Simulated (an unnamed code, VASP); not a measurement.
## Zn: VASP beside the unnamed code

The input INCAR:

```
PREC     = Accurate       # precision mode
ENCUT    = 600            # plane-wave cutoff, eV
EDIFF    = 1E-7           # SCF threshold, eV
ISMEAR   = 0              # smearing method
SIGMA    = 0.1            # smearing width, eV
LREAL    = False          # projectors in reciprocal space
LASPH    = True           # aspherical terms in the spheres
NELM     = 80             # most SCF steps
ALGO     = Normal         # electronic algorithm
ISIF     = 3              # what is computed and relaxed
LWAVE    = False          # write WAVECAR
LCHARG   = False          # write CHGCAR
GGA      = PE             # functional
IBRION   = 2              # ionic algorithm
NSW      = 100            # ionic steps
EDIFFG   = -0.002         # ionic threshold
```

The input KPOINTS:

```
regular mesh
0
Gamma
  15 15 8
```

File POSCAR:

```
Zn
1.0
    2.6143598000      0.0000000000      0.0000000000
   -1.3071799000      2.2641020000      0.0000000000
    0.0000000000      0.0000000000      4.8731610200
Zn
2
Direct
    0.3333333300      0.6666666700      0.2500000000
    0.6666666700      0.3333333300      0.7500000000
```

Input for the unnamed code:

```yaml
crystal:
  lattice:
    - [2.6143598, 0.0, 0.0]
    - [-1.3071799, 2.264102, 0.0]
    - [0.0, 0.0, 4.87316102]
  atoms:
    - { symbol: Zn, position: [0.33333333, 0.66666667, 0.25] }
    - { symbol: Zn, position: [0.66666667, 0.33333333, 0.75] }
basis:
  ecutwfc: 420
kpoints:
  mp_grid: { grid: [15, 15, 8] }
hamiltonian:
  xc: pbe
  pseudopotentials: { kind: paw, paw: { folder: soft_1 } }
scf:
  occupations: { method: gaussian, width: 0.1 }
output:
  forces: true
  stress: true
  eigenvalues: true
  write_density: true
  write_potential: true
  elf: true
  volumetric_format: npy
relax:
  adjacent_minimum: "off"
  f_tol: 0.002
  max_steps: 80
  cell: { stress_tol: 0.02 }
```

Alike in both runs: task relaxation of cell and atoms; functional PBE; k mesh 15 × 15 × 8; occupations gaussian, width 0.1 eV; no spin polarisation.

|  | VASP | unnamed code |
| --- | --- | --- |
| version | VASP 6.6.1 | unnamed code |
| potentials or method | VASP PAW PBE potentials, release 64 (Zn) | scalar-relativistic, plane waves, PAW |
| plane-wave cutoff (eV) | 600 | 420 |
| valence electrons in the cell | 24 | 24 |

The unnamed code gave:

| Quantity | Value |
| --- | --- |
| gap on the k mesh at the Fermi level, each at its own relaxed structure (eV) | none |
| relaxed volume (Å³/atom) | 15.31 |
| relaxed length of the cell vector where the two differ most in proportion (Å) | 2.635 |

Question: What did VASP give for the same quantities?

Answer: gap on the k mesh at the Fermi level, each at its own relaxed structure (eV): none; relaxed volume (Å³/atom): 15.35; relaxed length of the cell vector where the two differ most in proportion (Å): 2.639.

A gap of «none» marks a metal or a gap that the smearing closes.

Cost of the runs:

- unnamed code: 8.4 s of wall time on 4 threads of an Arm Neoverse V1, started by `dft run input.yaml --threads 4 --pin off --max-ram 10240MiB --backend cpu --events-out ev --progress --plain --runs-dir out`.

Each time is that of a single run on a host shared with other jobs, which can slow it. The unnamed code's time covers its whole relaxation, of 7 steps. The unnamed code was a development build.
